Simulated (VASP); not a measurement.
# MgPb2N2 (P-3m1) in VASP: a series of runs

MgPb2N2 is run at these levels: PBE+D3(BJ); tasks: single point.

Everything below comes from runs of VASP 6.6.1. Logs are shortened: lines on timing, memory, paths and dates and some standing lists are left out, and cuts for length are marked.

## 1. The cell of the first run

Symmetry: P-3m1, No. 164, trigonal system. The conventional cell has a = 3.360 Å, b = 3.360 Å, c = 8.792 Å, α = 90.00°, β = 90.00°, γ = 120.00°. Within 3.1 Å of Mg (site symmetry -3m) lie 6 N at 2.31 Å. Within 3.1 Å of Pb (site symmetry 3m) lie 3 N at 2.37 Å. Within 3.2 Å of N (site symmetry 3m) lie 3 Mg at 2.31 Å and 3 Pb at 2.37 Å and 3 N at 3.18 Å.

## 2. Single point, PBE+D3(BJ)

The input, INCAR:

```
PREC = Accurate
ENCUT = 600
EDIFF = 1E-6
ISMEAR = 0
SIGMA = 0.01
LREAL = F
LASPH = T
NELM = 120
ALGO = Normal
ISIF = 2
LWAVE = F
LCHARG = F
GGA = PE
IVDW = 12
NBANDS = 28
GGA_COMPAT = F
```

The input, KPOINTS:

```
regular mesh
0
Gamma
  6 6 2
```

The input, POSCAR:

```
MgPb2N2
1.0
    3.3602318433      0.0000000000      0.0000000000
   -1.6801159217      2.9100466668      0.0000000000
    0.0000000000      0.0000000000      8.7922456456
Mg Pb N
1 2 2
Direct
    0.0000000000      0.0000000000      0.0000000000
    0.6666666667      0.3333333333      0.2985128841
    0.3333333333      0.6666666667      0.7014871159
    0.6666666667      0.3333333333      0.8567529341
    0.3333333333      0.6666666667      0.1432470659
```

Potentials or basis: VASP PAW PBE potentials, release 64 (Mg, Pb_d, N).

Launch:

```bash
$ cat potpaw_PBE.64/Mg/POTCAR potpaw_PBE.64/Pb_d/POTCAR potpaw_PBE.64/N/POTCAR > POTCAR
$ mpirun -np 1 vasp_std > vasp.out
```

OUTCAR:

```text
PREC = Accurate
   ENCUT = 600
   EDIFF = 1E-6
   ISMEAR = 0
   LREAL = F
   LASPH = T
   NELM = 120
   ISIF = 2
   GGA = PE
   IVDW = 12
 IVDW          = 12

 ion  position               nearest neighbor table
   1  0.000  0.000  0.000-   4 2.31   5 2.31   4 2.31   5 2.31   4 2.31   5 2.31   2 3.26   3 3.26
                             3 3.26   2 3.26   2 3.26   3 3.26
   2  0.667  0.333  0.299-   5 2.37   5 2.37   5 2.37   1 3.26   1 3.26   1 3.26   3 4.04   3 4.04
                             3 4.04
   3  0.333  0.667  0.701-   4 2.37   4 2.37   4 2.37   1 3.26   1 3.26   1 3.26   2 4.04   2 4.04
                             2 4.04
   4  0.667  0.333  0.857-   1 2.31   1 2.31   1 2.31   3 2.37   3 2.37   3 2.37
   5  0.333  0.667  0.143-   1 2.31   1 2.31   1 2.31   2 2.37   2 2.37   2 2.37

  LATTYP: Found a hexagonal cell.
 ALAT       =     3.3602318433
 C/A-ratio  =     2.6165592303

  Lattice vectors:

 A1 = (   3.3602318433,   0.0000000000,   0.0000000000)
 A2 = (  -1.6801159217,   2.9100466668,   0.0000000000)
 A3 = (   0.0000000000,   0.0000000000,   8.7922456456)

Analysis of symmetry for initial positions (statically):
=====================================================================
 Subroutine PRICEL returns:
 Original cell was already a primitive cell.

 Routine SETGRP: Setting up the symmetry group for a
 hexagonal supercell.

 Subroutine GETGRP returns: Found 12 space group operations
 (whereof 12 operations were pure point group operations)
 out of a pool of 24 trial point group operations.

The static configuration has the point symmetry D_3d.

Analysis of symmetry for dynamics (positions and initial velocities):
=====================================================================
 Subroutine PRICEL returns:
 Original cell was already a primitive cell.

 Routine SETGRP: Setting up the symmetry group for a
 hexagonal supercell.

 Subroutine GETGRP returns: Found 12 space group operations
 (whereof 12 operations were pure point group operations)
 out of a pool of 24 trial point group operations.

The dynamic configuration has the point symmetry D_3d.

 Subroutine INISYM returns: Found 12 space group operations
 (whereof 12 operations are pure point group operations),
 and found     1 'primitive' translations

----------------------------------------------------------------------------------------

                                     Primitive cell

  volume of cell :      85.9744

[... 85 lines left out ...]
   EDIFFG = 0.1E-04   stopping-criterion for IOM
   NSW    =      0    number of steps for IOM
   IBRION =     -1    ionic relax: 0-MD 1-quasi-New 2-CG
   NFREE  =      0    steps in history (QN), initial steepest desc. (CG)
   ISIF   =      2    stress and relaxation
   ISYM   =      2    0-nonsym 1-usesym 2-fastsym
   POTIM  = 0.5000    time-step for ionic-motion
   TEBEG  =    0.0;   TEEND  =   0.0 temperature during run
   PSTRESS=    0.0 pullay stress
   NELECT =      40.0000    total number of electrons
   NUPDOWN=      -1.0000    fix difference up-down
   EMIN   =  10.00;   EMAX   =-10.00  energy-range for DOS
   EFERMI =   0.00;   METHOD = LEGACY
   ISMEAR =     0;   SIGMA  =   0.01  broadening in eV -4-tet -1-fermi 0-gaus
   EFERMI_NEDOS =   21; number of points for ismear=-14 and -15
   IALGO  =     38    algorithm
   IMIX   =      4    mixing-type and parameters
     AMIX     =   0.40;   BMIX     =  1.00
     AMIX_MAG =   1.60;   BMIX_MAG =  1.00
  volume/ion in A,a.u.               =      17.19       116.04
  Fermi-wavevector in a.u.,A,eV,Ry     =   1.268543  2.397198 21.894510  1.609201
  Thomas-Fermi vector in A             =   2.401632
   LORBIT       =      0    0 simple, 1 ext, 2 COOP (PROOUT), +10 PAW based schemes
   GGA     = PE    functional components
   LHFCALC =     F    Hartree Fock is set to
   AEXX    =    0.0000 exact exchange contribution
   IVDW    =    12    specifies the selected vdW correction
   LEPSILON=     F    determine dielectric tensor
   LRPA    =     F    only Hartree local field effects (RPA)
 non-spin polarized calculation
 Gauss-broadening in eV      SIGMA  =   0.01
  energy-cutoff  :      600.00
  volume of cell :       85.97
 maximum number of plane-waves:      2904
 NGX is ok and might be reduce to    28

 number of electron      40.0000001 magnetization

 Free energy of the ion-electron system (eV)
  ---------------------------------------------------
  ext. energy  EPLUGINS =         0.00000000
  ---------------------------------------------------
  free energy    TOTEN  =       -24.99126027 eV

  energy without entropy =      -24.99126027  energy(sigma->0) =      -24.99126027

 E-fermi :   6.6952     XC(G=0): -10.4904

 val. band max:        6.5833697799   @ k =   0.0000   0.0000   0.0000
 cond. band min:       7.1047794299   @ k =   0.5000   0.0000   0.5000
 fundamental gap:      0.5214096501
 Fermi energy:         6.6951879832

 k-point     1 :       0.0000    0.0000    0.0000
  band No.  band energies     occupation
      1     -10.2184      2.00000
      2     -10.2184      2.00000
      3     -10.2158      2.00000
      4     -10.2158      2.00000
      5     -10.2019      2.00000
      6     -10.1958      2.00000
[... 423 lines left out ...]
     27      14.2882      0.00000
     28      14.5273      0.00000

------------------------ aborting loop because EDIFF is reached ----------------------------------------

 Edisp (eV)   -1.58795

 E8    (eV) :    -0.7098

  FORCE on cell =-STRESS in cart. coord.  units (eV):
  Direction    XX          YY          ZZ          XY          YZ          ZX
  --------------------------------------------------------------------------------------
  -------------------------------------------------------------------------------------
  Total      -0.29667    -0.29667    -0.21330     0.00000    -0.00000    -0.00000
  in kB      -5.52854    -5.52854    -3.97504     0.00000    -0.00000    -0.00000
  external pressure =       -5.01 kB  Pullay stress =        0.00 kB

 VOLUME and BASIS-vectors are now :
 -----------------------------------------------------------------------------
  energy-cutoff  :      600.00
  volume of cell :       85.97
      direct lattice vectors                 reciprocal lattice vectors
     3.360231843  0.000000000  0.000000000     0.297598513  0.171818550  0.000000000
    -1.680115922  2.910046667  0.000000000     0.000000000  0.343637101  0.000000000
     0.000000000  0.000000000  8.792245646     0.000000000  0.000000000  0.113736586

 POSITION                                       TOTAL-FORCE (eV/Angst)
 -----------------------------------------------------------------------------------
      0.00000      0.00000      0.00000         0.000000      0.000000      0.000000
      1.68012      0.97002      2.62460        -0.000000     -0.000000      0.033643
     -0.00000      1.94003      6.16765         0.000000      0.000000     -0.033643
      1.68012      0.97002      7.53278        -0.000000      0.000000      0.043598
     -0.00000      1.94003      1.25946         0.000000     -0.000000     -0.043598
 -----------------------------------------------------------------------------------
    total drift:                                0.000000     -0.000000     -0.000000

  FREE ENERGIE OF THE ION-ELECTRON SYSTEM (eV)
  ---------------------------------------------------
  free  energy   TOTEN  =       -26.5792052813 eV

  energy  without entropy=      -26.5792052813  energy(sigma->0) =      -26.57920528
```

Wall time 30 s (1 thread of Intel Xeon 8481C, shared host); peak memory 0.25 GiB.

Results:

* Free energy: -26.5792 eV
* Pressure: -0.5 GPa
* Largest force: 0.044 eV/Å
* Band gap on the k mesh: 0.52 eV (least direct gap 0.60 eV)
* Dispersion energy per atom: -0.318 eV

Forces on the atoms (eV/Å):
```
Mg   0.000  0.000  0.000
Pb   0.000  0.000  0.034
Pb   0.000  0.000 -0.034
N    0.000  0.000  0.044
N    0.000  0.000 -0.044
```

Stress tensor (GPa, compression positive):
```
-0.55  0.00  0.00
 0.00 -0.55  0.00
 0.00  0.00 -0.40
```

Caveat: three body term missing; spin-orbit coupling is left out, which moves the levels of the heavy elements.

## 3. Single point, PBE+D3(BJ)

This run uses another cell than the first one, of 17.53 Å³/atom.

The input, INCAR:

```
ALGO     = Normal         # electronic algorithm
EDIFF    = 1E-6           # SCF threshold, eV
ENCUT    = 600            # plane-wave cutoff, eV
GGA      = PE             # functional
GGA_COMPAT= False        
ISIF     = 2              # what is computed and relaxed
ISMEAR   = 0              # smearing method
IVDW     = 12             # dispersion correction
LASPH    = True           # aspherical terms in the spheres
LCHARG   = False          # write CHGCAR
LREAL    = False          # projectors in reciprocal space
LWAVE    = False          # write WAVECAR
NBANDS   = 28             # bands
NELM     = 120            # most SCF steps
PREC     = Accurate       # precision mode
SIGMA    = 0.01           # smearing width, eV
```

The input, KPOINTS:

```
k-points
0
Gamma
  6 6 2
```

The input, POSCAR:

```
MgPb2N2
1.0
    3.3475971676      0.0000000000      0.0000000000
   -1.6737985838      2.8991047147      0.0000000000
    0.0000000000      0.0000000000      9.0301900419
Mg Pb N
1 2 2
Direct
    0.0000000000      0.0000000000      0.0000000000
    0.6666666667      0.3333333333      0.2940248020
    0.3333333333      0.6666666667      0.7059751980
    0.6666666667      0.3333333333      0.8593061715
    0.3333333333      0.6666666667      0.1406938285
```

Potentials or basis: VASP PAW PBE potentials, release 64 (Mg, Pb_d, N).

Launch:

```bash
$ cat potpaw_PBE.64/Mg/POTCAR potpaw_PBE.64/Pb_d/POTCAR potpaw_PBE.64/N/POTCAR > POTCAR
$ mpirun -np 1 vasp_std > vasp.out
```

It took 50 s on 1 thread of Intel Xeon 8481C, shared host; peak memory 0.26 GiB.

Results (log left out):

```
Free energy                : -26.5654 eV
Pressure                   : -1.0 GPa
Largest force              : 0.131 eV/Å
Band gap on the k mesh     : 0.65 eV (least direct gap 0.76 eV)
Dispersion energy per atom : -0.313 eV
```

Forces in eV/Å, atoms in the order of the input:
```
Mg   0.000  0.000  0.000
Pb   0.000  0.000 -0.131
Pb   0.000  0.000  0.131
N    0.000  0.000 -0.056
N    0.000  0.000  0.056
```

Stress tensor (GPa, compression positive):
```
-0.35  0.00  0.00
 0.00 -0.35  0.00
 0.00  0.00 -2.40
```

Levels at points of the mesh, in eV from the valence-band top:
```tsv
k point	band 17	band 18	band 19	band 20	band 21	band 22	band 23	band 24
(0.00, 0.00, 0.00)	-0.94	-0.61	-0.61	0.00	0.76	3.07	7.56	8.09
(0.50, 0.00, 0.00)	-2.47	-2.01	-1.55	-1.34	0.90	1.43	4.11	5.11
(0.00, 0.00, 0.50)	-0.93	-0.93	-0.61	-0.61	1.85	2.86	7.48	7.89
(0.50, 0.00, 0.50)	-2.49	-1.99	-1.57	-1.44	0.65	2.07	3.52	5.97
```

Caveat: three body term missing; spin-orbit coupling is left out, which moves the levels of the heavy elements.

## 4. Single point, PBE+D3(BJ)

This run uses another cell than the first one, of 17.77 Å³/atom.

The input, INCAR:

```
SYSTEM = MgPb2N2
ALGO = Normal
EDIFF = 1E-6
ENCUT = 600
GGA = PE
GGA_COMPAT = .False.
ISIF = 2
ISMEAR = 0
IVDW = 12
LASPH = .True.
LCHARG = .True.
LELF = .True.
LREAL = .False.
LVHAR = .True.
LWAVE = .False.
NBANDS = 28
NELM = 120
PREC = Accurate
SIGMA = 0.01
```

The input, KPOINTS:

```
k-points
0
Gamma
  6 6 2
  0 0 0
```

The input, POSCAR:

```
MgPb2N2
1.0
    3.3511809603      0.0000000000      0.0000000000
   -1.6755904802      2.9022083708      0.0000000000
    0.0000000000      0.0000000000      9.1357954169
Mg Pb N
1 2 2
Direct
    0.0000000000      0.0000000000      0.0000000000
    0.6666666667      0.3333333333      0.2875935721
    0.3333333333      0.6666666667      0.7124064279
    0.6666666667      0.3333333333      0.8628279704
    0.3333333333      0.6666666667      0.1371720296
```

Launch:

```bash
$ cat potpaw_PBE.64/Mg/POTCAR potpaw_PBE.64/Pb_d/POTCAR potpaw_PBE.64/N/POTCAR > POTCAR
$ mpirun -np 1 vasp_std > vasp.out
```

Run time: 55 s. Hardware: 1 thread of AMD EPYC (Zen 3), shared host; peak memory 0.23 GiB.

Results (log left out):

| Item | Value |
| --- | --- |
| Free energy | -26.5550 eV |
| Pressure | -0.5 GPa |
| Largest force | 0.070 eV/Å |
| Band gap on the k mesh | 0.70 eV (least direct gap 0.77 eV) |
| Dispersion energy per atom | -0.310 eV |

Forces on the atoms (eV/Å):
```
Mg   0.000  0.000  0.000
Pb   0.000  0.000  0.070
Pb   0.000  0.000 -0.070
N    0.000  0.000 -0.047
N    0.000  0.000  0.047
```

Stress tensor (GPa, compression positive):
```
-0.30  0.00  0.00
 0.00 -0.30  0.00
 0.00  0.00 -1.03
```

Levels at points of the mesh, in eV from the valence-band top:
```tsv
k point	band 17	band 18	band 19	band 20	band 21	band 22	band 23	band 24
(0.00, 0.00, 0.00)	-0.97	-0.62	-0.62	0.00	0.77	2.95	7.41	8.05
(0.50, 0.00, 0.00)	-2.44	-2.04	-1.56	-1.27	0.93	1.53	4.15	5.01
(0.00, 0.00, 0.50)	-0.96	-0.96	-0.62	-0.62	1.85	2.72	7.20	7.89
(0.50, 0.00, 0.50)	-2.47	-2.03	-1.58	-1.34	0.70	2.12	3.54	5.90
```

Caveat: three body term missing; spin-orbit coupling is left out, which moves the levels of the heavy elements.

## 5. The runs side by side

```csv
cell,gap on the mesh (eV),pressure (GPa),largest force (eV/Å)
"a = 3.360, b = 3.360, c = 8.792 Å, angles 90.0, 90.0, 120.0°, 5 atoms, atomic positions A",0.52,-0.5,0.04
"a = 3.348, b = 3.348, c = 9.030 Å, angles 90.0, 90.0, 120.0°, 5 atoms, atomic positions B",0.65,-1.0,0.13
"a = 3.351, b = 3.351, c = 9.136 Å, angles 90.0, 90.0, 120.0°, 5 atoms, atomic positions C",0.70,-0.5,0.07
```

Alike in all rows: task single point; level PBE+D3(BJ); potentials or basis VASP PAW PBE potentials, release 64 (Mg, Pb_d, N); no spin polarisation; k mesh 6 × 6 × 2; cutoff (eV) 600; smearing gaussian 0.01 eV.

Caveats: three body term missing; spin-orbit coupling is left out, which moves the levels of the heavy elements.

Total energies depend on the potentials used, so only differences within one code and one set of settings carry meaning.
